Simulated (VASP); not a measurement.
# ZnSb2C (P3m1) in VASP: further runs

ZnSb2C is run at these levels: PBE, PBEsol; tasks: single point.

All numbers are computed with VASP 6.6.1; they aren't measurements. Logs are shortened: lines on timing, memory, paths and dates and some standing lists are left out, and cuts for length are marked.

### Step 1. The cell of the first run

Symmetry: P3m1, No. 156, trigonal system. Conventional cell: a = 3.893 Å, b = 3.893 Å, c = 6.696 Å, α = 90.00°, β = 90.00°, γ = 120.00°. Within 3.3 Å of Zn (site symmetry 3m) lie 4 Sb at 2.54 to 2.60 Å. Within 2.9 Å of C (site symmetry 3m) lie 4 Sb at 2.19 to 2.36 Å. Within 3.1 Å of Sb (site symmetry 3m) lie 3 C at 2.36 Å and 1 Zn at 2.60 Å. Sb (site symmetry 3m) has 1 C at 2.19 Å and 3 Zn at 2.54 Å within 2.9 Å.

### Step 2. Single point, PBE

Contents of INCAR:

```
PREC = Accurate
ENCUT = 600
EDIFF = 1E-6
ISMEAR = 1
SIGMA = 0.2
LREAL = F
LASPH = T
NELM = 120
ALGO = Normal
ISIF = 2
LWAVE = F
LCHARG = F
GGA = PE
NBANDS = 21
GGA_COMPAT = F
```

Contents of KPOINTS:

```
Automatic mesh
0
Gamma
  6 6 4
```

Contents of POSCAR:

```
ZnSb2C
1.0
    3.8930571189      0.0000000000      0.0000000000
   -1.9465285594      3.3714863633      0.0000000000
    0.0000000000      0.0000000000      6.6959902964
Zn C Sb
1 1 2
Direct
    0.3333333333      0.6666666667      0.0095565450
    0.6666666667      0.3333333333      0.5078208581
    0.3333333333      0.6666666667      0.3981606298
    0.6666666667      0.3333333333      0.8344619671
```

Potentials or basis: VASP PAW PBE potentials, release 64 (Zn, C, Sb).

Command:

```console
$ cat potpaw_PBE.64/Zn/POTCAR potpaw_PBE.64/C/POTCAR potpaw_PBE.64/Sb/POTCAR > POTCAR
$ mpirun -np 1 vasp_std > vasp.out
```

OUTCAR:

```text
PREC = Accurate
   ENCUT = 600
   EDIFF = 1E-6
   ISMEAR = 1
   LREAL = F
   LASPH = T
   NELM = 120
   ISIF = 2
   GGA = PE

 ion  position               nearest neighbor table
   1  0.333  0.667  0.010-   4 2.54   4 2.54   4 2.54   3 2.60
   2  0.667  0.333  0.508-   4 2.19   3 2.36   3 2.36   3 2.36
   3  0.333  0.667  0.398-   2 2.36   2 2.36   2 2.36   1 2.60   4 3.69   4 3.69   4 3.69
   4  0.667  0.333  0.834-   2 2.19   1 2.54   1 2.54   1 2.54   3 3.69   3 3.69   3 3.69

  LATTYP: Found a hexagonal cell.
 ALAT       =     3.8930571189
 C/A-ratio  =     1.7199825463

  Lattice vectors:

 A1 = (   3.8930571189,   0.0000000000,   0.0000000000)
 A2 = (  -1.9465285594,   3.3714863633,   0.0000000000)
 A3 = (   0.0000000000,   0.0000000000,   6.6959902964)

Analysis of symmetry for initial positions (statically):
=====================================================================
 Subroutine PRICEL returns:
 Original cell was already a primitive cell.

 Routine SETGRP: Setting up the symmetry group for a
 hexagonal supercell.

 Subroutine GETGRP returns: Found  6 space group operations
 (whereof  6 operations were pure point group operations)
 out of a pool of 24 trial point group operations.

The static configuration has the point symmetry C_3v.

Analysis of symmetry for dynamics (positions and initial velocities):
=====================================================================
 Subroutine PRICEL returns:
 Original cell was already a primitive cell.

 Routine SETGRP: Setting up the symmetry group for a
 hexagonal supercell.

 Subroutine GETGRP returns: Found  6 space group operations
 (whereof  6 operations were pure point group operations)
 out of a pool of 24 trial point group operations.

The dynamic configuration has the point symmetry C_3v.

 Subroutine INISYM returns: Found  6 space group operations
 (whereof  6 operations are pure point group operations),
 and found     1 'primitive' translations

----------------------------------------------------------------------------------------

                                     Primitive cell

  volume of cell :      87.8875

  direct lattice vectors                    reciprocal lattice vectors
     3.893057119  0.000000000  0.000000000     0.256867539  0.148302543  0.000000000
    -1.946528559  3.371486363  0.000000000     0.000000000  0.296605085  0.000000000
     0.000000000  0.000000000  6.695990296     0.000000000  0.000000000  0.149343108

  length of vectors
     3.893057119  3.893057119  6.695990296     0.296605085  0.296605085  0.149343108

  position of ions in fractional coordinates (direct lattice)
     0.333333333  0.666666667  0.009556545
     0.666666667  0.333333333  0.507820858
     0.333333333  0.666666667  0.398160630
     0.666666667  0.333333333  0.834461967

  ion indices of the primitive-cell ions
   primitive index   ion index
                 1           1
                 2           2
                 3           3
                 4           4

----------------------------------------------------------------------------------------

 KPOINTS: Automatic mesh

Automatic generation of k-mesh.
 Grid dimensions read from file:
 generate k-points for:    6    6    4

 Generating k-lattice:

  Cartesian coordinates                     Fractional coordinates (reciprocal lattice)
     0.042811256  0.024717090  0.000000000     0.166666667  0.000000000  0.000000000
     0.000000000  0.049434181  0.000000000     0.000000000  0.166666667  0.000000000
     0.000000000  0.000000000  0.037335777     0.000000000  0.000000000  0.250000000

  Length of vectors
     0.049434181  0.049434181  0.037335777

  Shift w.r.t. Gamma in fractional coordinates (k-lattice)
     0.000000000  0.000000000  0.000000000

 Subroutine IBZKPT returns following result:
 ===========================================

 Found     24 irreducible k-points:

 Following reciprocal coordinates:
            Coordinates               Weight
  0.000000  0.000000  0.000000      1.000000
  0.166667  0.000000  0.000000      6.000000
  0.333333 -0.000000  0.000000      6.000000
  0.500000  0.000000  0.000000      3.000000
  0.166667  0.166667  0.000000      6.000000
  0.333333  0.166667  0.000000     12.000000
[... 16 lines left out ...]
  0.333333  0.166667  0.500000     12.000000
  0.333333  0.333333  0.500000      2.000000
   k-points           NKPTS =     24   k-points in BZ     NKDIM =     24   number of bands    NBANDS=     21
   number of dos      NEDOS =    301   number of ions     NIONS =      4
   total plane-waves  NPLWV =  55296
   dimension x,y,z NGX =    32 NGY =   32 NGZ =   54
   dimension x,y,z NGXF=    64 NGYF=   64 NGZF=  108
   ions per type =               1   1   2
   NGX,Y,Z   is equivalent  to a cutoff of  13.67, 13.67, 13.41 a.u.
   NGXF,Y,Z  is equivalent  to a cutoff of  27.33, 27.33, 26.81 a.u.
 SYSTEM =  unknown system
   PREC   = accura    normal or accurate (medium, high low for compatibility)
   ISTART =      0    job   : 0-new  1-cont  2-samecut
   ICHARG =      2    charge: 1-file 2-atom 10-const
   ISPIN  =      1    spin polarized calculation?
   LNONCOLLINEAR =      F non collinear calculations
   LSORBIT =      F    spin-orbit coupling
   LASPH  =      T    aspherical Exc in radial PAW
   ENCUT  =  600.0 eV  44.10 Ry    6.64 a.u.   7.78  7.78 13.37*2*pi/ulx,y,z
   NELM   =    120;   NELMIN=  2; NELMDL= -5     # of ELM steps
   EDIFF  = 0.1E-05   stopping-criterion for ELM
   LREAL  =      F    real-space projection
   EDIFFG = 0.1E-04   stopping-criterion for IOM
   NSW    =      0    number of steps for IOM
   IBRION =     -1    ionic relax: 0-MD 1-quasi-New 2-CG
   NFREE  =      0    steps in history (QN), initial steepest desc. (CG)
   ISIF   =      2    stress and relaxation
   ISYM   =      2    0-nonsym 1-usesym 2-fastsym
   POTIM  = 0.5000    time-step for ionic-motion
   TEBEG  =    0.0;   TEEND  =   0.0 temperature during run
   PSTRESS=    0.0 pullay stress
   NELECT =      26.0000    total number of electrons
   NUPDOWN=      -1.0000    fix difference up-down
   EMIN   =  10.00;   EMAX   =-10.00  energy-range for DOS
   EFERMI =   0.00;   METHOD = LEGACY
   ISMEAR =     1;   SIGMA  =   0.20  broadening in eV -4-tet -1-fermi 0-gaus
   EFERMI_NEDOS =   21; number of points for ismear=-14 and -15
   IALGO  =     38    algorithm
   IMIX   =      4    mixing-type and parameters
     AMIX     =   0.40;   BMIX     =  1.00
     AMIX_MAG =   1.60;   BMIX_MAG =  1.00
  volume/ion in A,a.u.               =      21.97       148.27
  Fermi-wavevector in a.u.,A,eV,Ry     =   1.090830  2.061369 16.189700  1.189909
  Thomas-Fermi vector in A             =   2.227062
   LORBIT       =      0    0 simple, 1 ext, 2 COOP (PROOUT), +10 PAW based schemes
   GGA     = PE    functional components
   LHFCALC =     F    Hartree Fock is set to
   AEXX    =    0.0000 exact exchange contribution
   IVDW    =     0    specifies the selected vdW correction
   LEPSILON=     F    determine dielectric tensor
   LRPA    =     F    only Hartree local field effects (RPA)
 non-spin polarized calculation
 Methfessel and Paxton  Order N= 1 SIGMA  =   0.20
  energy-cutoff  :      600.00
  volume of cell :       87.89
 maximum number of plane-waves:      2970
 NGX is ok and might be reduce to    32
   NGX = 15   NGY = 15   NGZ = 27

 number of electron      26.0000007 magnetization

 Free energy of the ion-electron system (eV)
  ---------------------------------------------------
  ext. energy  EPLUGINS =         0.00000000
  ---------------------------------------------------
  free energy    TOTEN  =       -15.37283969 eV

  energy without entropy =      -15.36454502  energy(sigma->0) =      -15.37007480

 E-fermi :   5.7149     XC(G=0):  -9.7428

 val. band max:        5.6920331596   @ k =   0.3333  -0.0000   0.5000
 cond. band min:       5.7256815584   @ k =   0.0000   0.3333   0.2500
 fundamental gap:      0.0336483988
 Fermi energy:         5.7149474894

 k-point     1 :       0.0000    0.0000    0.0000
  band No.  band energies     occupation
      1      -7.9611      2.00000
      2      -4.7581      2.00000
      3      -2.1230      2.00000
      4      -1.8537      2.00000
      5      -1.8537      2.00000
      6      -1.7452      2.00000
[... 13 lines left out ...]
     20      11.9353      0.00000
     21      12.1692      0.00000

 k-point     2 :       0.1667    0.0000    0.0000
  band No.  band energies     occupation
      1      -7.6793      2.00000
      2      -4.5077      2.00000
      3      -2.1681      2.00000
      4      -1.8368      2.00000
      5      -1.8356      2.00000
      6      -1.7322      2.00000
[... 13 lines left out ...]
     20      12.4979      0.00000
     21      12.6446      0.00000

 k-point     3 :       0.3333   -0.0000    0.0000
  band No.  band energies     occupation
      1      -6.9168      2.00000
      2      -3.9841      2.00000
      3      -2.7475      2.00000
      4      -1.8187      2.00000
      5      -1.8126      2.00000
      6      -1.6599      2.00000
[... 13 lines left out ...]
     20      12.5097      0.00000
     21      13.2381      0.00000
[... 457 lines left out ...]
 k-point    23 :       0.3333    0.1667    0.5000
  band No.  band energies     occupation
      1      -6.2657      2.00000
      2      -4.1163      2.00000
      3      -2.9670      2.00000
      4      -1.8566      2.00000
      5      -1.7555      2.00000
      6      -1.7186      2.00000
[... 13 lines left out ...]
     20      11.4957      0.00000
     21      13.4258      0.00000

 k-point    24 :       0.3333    0.3333    0.5000
  band No.  band energies     occupation
      1      -5.8794      2.00000
      2      -4.0896      2.00000
      3      -3.1535      2.00000
      4      -1.8860      2.00000
      5      -1.7375      2.00000
      6      -1.6992      2.00000
[... 13 lines left out ...]
     20      12.8597      0.00000
     21      13.9590      0.00000

------------------------ aborting loop because EDIFF is reached ----------------------------------------

  FORCE on cell =-STRESS in cart. coord.  units (eV):
  Direction    XX          YY          ZZ          XY          YZ          ZX
  --------------------------------------------------------------------------------------
  -------------------------------------------------------------------------------------
  Total        0.8418931      0.8418931      1.3357637      0.0000000      0.0000000      0.0000000
  in kB       15.3476014     15.3476014     24.3507995      0.0000000      0.0000000      0.0000000
  external PRESSURE =      18.3486674 kB  Pullay stress =       0.0000000 kB

 VOLUME and BASIS-vectors are now :
 -----------------------------------------------------------------------------
  energy-cutoff  :      600.00
  volume of cell :       87.89
      direct lattice vectors                 reciprocal lattice vectors
     3.893057119  0.000000000  0.000000000     0.256867539  0.148302543  0.000000000
    -1.946528559  3.371486363  0.000000000     0.000000000  0.296605085  0.000000000
     0.000000000  0.000000000  6.695990296     0.000000000  0.000000000  0.149343108

 POSITION                                       TOTAL-FORCE (eV/Angst)
 -----------------------------------------------------------------------------------
     -0.00000      2.24766      0.06399        -0.000000      0.000000      0.163777
      1.94653      1.12383      3.40036         0.000000     -0.000000     -0.157322
     -0.00000      2.24766      2.66608         0.000000     -0.000000      0.121024
      1.94653      1.12383      5.58755        -0.000000     -0.000000     -0.127479
 -----------------------------------------------------------------------------------
    total drift:                                0.000002     -0.000001      0.000185

  FREE ENERGIE OF THE ION-ELECTRON SYSTEM (eV)
  ---------------------------------------------------
  free  energy   TOTEN  =       -15.3728396894 eV

  energy  without entropy=      -15.3645450244  energy(sigma->0) =      -15.37007480
```

It took 86 s on 1 thread of Intel Xeon 8481C, shared host; peak memory 0.26 GiB.

What came out:

```
Free energy            : -15.3728 eV
Pressure               : 1.8 GPa
Largest force          : 0.164 eV/Å
Band gap on the k mesh : zero (bands 13 and 14 overlap by 2.00 eV)
```

Forces in eV/Å, atoms in the order of the input:
```
Zn   0.000  0.000  0.164
C    0.000  0.000 -0.157
Sb   0.000  0.000  0.121
Sb   0.000  0.000 -0.127
```

Stress tensor (GPa, compression positive):
```
1.53 0.00 0.00
0.00 1.53 0.00
0.00 0.00 2.44
```

Caveat: spin-orbit coupling is left out, which moves the levels of the heavy elements.

[end of part 1 of 2]

The gap in the log of VASP goes by the Fermi energy; the results here count the filled bands.